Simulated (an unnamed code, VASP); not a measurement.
**Two plane-wave programs on Al3GaN4**

INCAR

```
SYSTEM = Al3GaN4
ALGO     = Normal         ! electronic algorithm
EDIFF    = 1E-6           ! SCF threshold, eV
ENCUT    = 520            ! plane-wave cutoff, eV
GGA      = PS             ! functional
ISIF     = 2              ! what is computed and relaxed
ISMEAR   = 0              ! smearing method
LASPH    = .True.         ! aspherical terms in the spheres
LCHARG   = .True.         ! write CHGCAR
LELF     = .True.         ! ELF
LREAL    = .False.        ! projectors in reciprocal space
LVHAR    = .True.       
LWAVE    = .False.        ! write WAVECAR
NBANDS   = 31             ! bands
NELM     = 60             ! most SCF steps
PREC     = Accurate       ! precision mode
SIGMA    = 0.05           ! smearing width, eV
```

File KPOINTS:

```
k-points
0
Gamma
  6 8 4
  0 0 0
```

Contents of POSCAR:

```
Al3GaN4
1.0
    5.0434079743      0.0000000000      0.0001149899
    0.0000000000      3.2865775928      0.0000000000
   -0.0032362578      0.0000000000      5.4179919454
Al Ga N
3 1 4
Direct
    0.5002300429      0.5000000000      0.1673295662
    0.0009207031      0.5000000000      0.8348055926
    0.0010880657      0.0000000000      0.3316926346
    0.4994217128      0.0000000000      0.6662009018
    0.1111724737      0.0000000000      0.6663292504
    0.1224543244      0.5000000000      0.1671578642
    0.6251234792      0.5000000000      0.8401923549
    0.6231881982      0.0000000000      0.3262928352
```

Input for the unnamed code:

```yaml
crystal:
  lattice:
    - [5.0434079743, 0.0, 0.0001149899]
    - [0.0, 3.2865775928, 0.0]
    - [-0.0032362578, 0.0, 5.4179919454]
  atoms:
    - { symbol: Al, position: [0.5002300429, 0.5, 0.1673295662] }
    - { symbol: Al, position: [0.0009207031, 0.5, 0.8348055926] }
    - { symbol: Al, position: [0.0010880657, 0.0, 0.3316926346] }
    - { symbol: Ga, position: [0.4994217128, 0.0, 0.6662009018] }
    - { symbol: "N", position: [0.1111724737, 0.0, 0.6663292504] }
    - { symbol: "N", position: [0.1224543244, 0.5, 0.1671578642] }
    - { symbol: "N", position: [0.6251234792, 0.5, 0.8401923549] }
    - { symbol: "N", position: [0.6231881982, 0.0, 0.3262928352] }
basis:
  ecutwfc: 420
kpoints:
  mp_grid: { grid: [6, 8, 4] }
hamiltonian:
  xc: pbesol
scf:
  occupations: { method: gaussian, width: 0.05 }
output:
  forces: true
  stress: true
  eigenvalues: true
```

Change from the starting cell: strain +0.0500 x Voigt [0, 1, 0, 0, 0, 0], atoms carried along.

Alike in both runs: task single point; functional PBEsol; k mesh 6 × 8 × 4; occupations gaussian, width 0.05 eV; no spin polarisation.

|  | VASP | unnamed code |
| --- | --- | --- |
| version | VASP 6.6.1 | unnamed code |
| potentials or method | VASP PAW PBE potentials, release 64 (Al, Ga_d, N) | scalar-relativistic, plane waves, PAW |
| plane-wave cutoff (eV) | 520 | 420 |
| valence electrons in the cell | 42 | 42 |

```tsv
	VASP	unnamed code	unnamed code less VASP
gap on the k mesh at the Fermi level (eV)	3.03	3.02	-0.014
least direct gap on the mesh (eV)	3.03	3.02	-0.014
pressure (GPa)	-8.6	-8.5	+0.10
traceless stress, the component that is largest in VASP (GPa)	-9.97	-9.88	+0.088
rms of the force components (eV/Å)	0.241	0.239	-0.0026
```

VASP's potentials were made for PBE, not for PBEsol. Atom by atom the forces differ by 0.004 eV/Å (rms over components). The functional is the same, so the differences come from potentials, cutoffs and numerics.

How long it took:

- unnamed code: 7 s of wall time on 2 threads of an AMD EPYC 7R43 (Zen 3), started by `dft run input.yaml --threads 2 --pin off --max-ram 5120MiB --backend cpu --events-out ev --progress --plain --runs-dir out`.

Each time is that of a single run on a shared host, so it is rough. A time includes anything else that the run computed. The unnamed code was a development build.
